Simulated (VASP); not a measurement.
**AlRu: relaxation of cell and atoms with PBE**

The system is AlRu.

```
CELL_PARAMETERS angstrom
2.98250 0.00000 0.00000
0.00000 2.98250 0.00000
0.00000 0.00000 2.98250
ATOMIC_POSITIONS crystal
Al 0.00000 0.00000 0.00000
Ru 0.50000 0.50000 0.50000
```

```
Program                : VASP 6.6.1
Task                   : relaxation of cell and atoms
Functional             : PBE
Potentials or basis    : VASP PAW PBE potentials, release 64 (Al, Ru_pv)
Cutoff                 : 500 eV
k mesh                 : 14 × 14 × 14
Occupations            : gaussian, width 0.1 eV
Spin                   : no spin polarisation
Dipole correction      : no
Further INCAR settings : ALGO = Normal; EDIFF = 1e-07; IBRION = 2; EDIFFG = -0.002; NSW = 100; ISIF = 3
```

The relaxed volume is 13.55 Å³/atom. The relaxed cell is a = 3.004 Å, b = 3.004 Å, c = 3.004 Å, α = 90.00°, β = 90.00°, γ = 90.00°. The space group after relaxing (to 0.1 Å) is Pm-3m (No. 221), the energy gained by relaxing is 4.0 meV/atom and the ionic steps are 15. The pressure after relaxing is 0.0 GPa and the band gap on the k mesh is zero (an odd number of electrons rules out a gap without spin polarisation).

Step by step:
```tsv
step	energy change (eV)	largest force (eV/Å)	pressure (GPa)	volume (Å³)
1	0.0000	0.0000	4.59	26.53
2	0.0103	0.0000	-6.25	28.02
3	-0.0081	0.0000	-0.03	27.11
4	-0.0081	0.0000	0.07	27.10
5	-0.0081	0.0000	0.06	27.10
6	-0.0081	0.0000	0.05	27.10
7	-0.0081	0.0000	0.05	27.10
8	-0.0081	0.0000	0.05	27.10
9	-0.0081	0.0000	0.05	27.10
10	-0.0081	0.0000	0.05	27.10
11	-0.0081	0.0000	0.05	27.10
12	-0.0081	0.0000	0.05	27.10
13	-0.0081	0.0000	0.04	27.10
14	-0.0081	0.0000	0.03	27.10
15	-0.0081	0.0000	0.00	27.11
```

Final structure:
```yaml
crystal:
  lattice:
    - [3.00393, 0.00000, 0.00000]
    - [0.00000, 3.00393, 0.00000]
    - [0.00000, 0.00000, 3.00393]
  atoms:
    - { symbol: Al, position: [0.00000, 0.00000, 0.00000] }
    - { symbol: Ru, position: [0.50000, 0.50000, 0.50000] }
```

Levels at points of the mesh, in eV from the Fermi level:
| k point | band 7 | band 8 | band 9 | band 10 | band 11 | band 12 |
| --- | --- | --- | --- | --- | --- | --- |
| (0.00, 0.00, 0.00) | 0.18 | 0.18 | 0.18 | 6.02 | 6.02 | 6.02 |
| (0.50, 0.00, 0.00) | -1.57 | -1.57 | 0.42 | 2.25 | 7.46 | 10.97 |
| (0.50, 0.50, 0.00) | -1.36 | -1.14 | -1.14 | 1.51 | 5.24 | 6.11 |
| (0.50, 0.50, 0.50) | 1.60 | 1.60 | 2.50 | 4.11 | 4.11 | 4.11 |

It took 3.4 min on 1 thread of Intel(R) Xeon(R) Processor (Emerald Rapids), with other jobs on the host, peak memory 0.17 GiB.
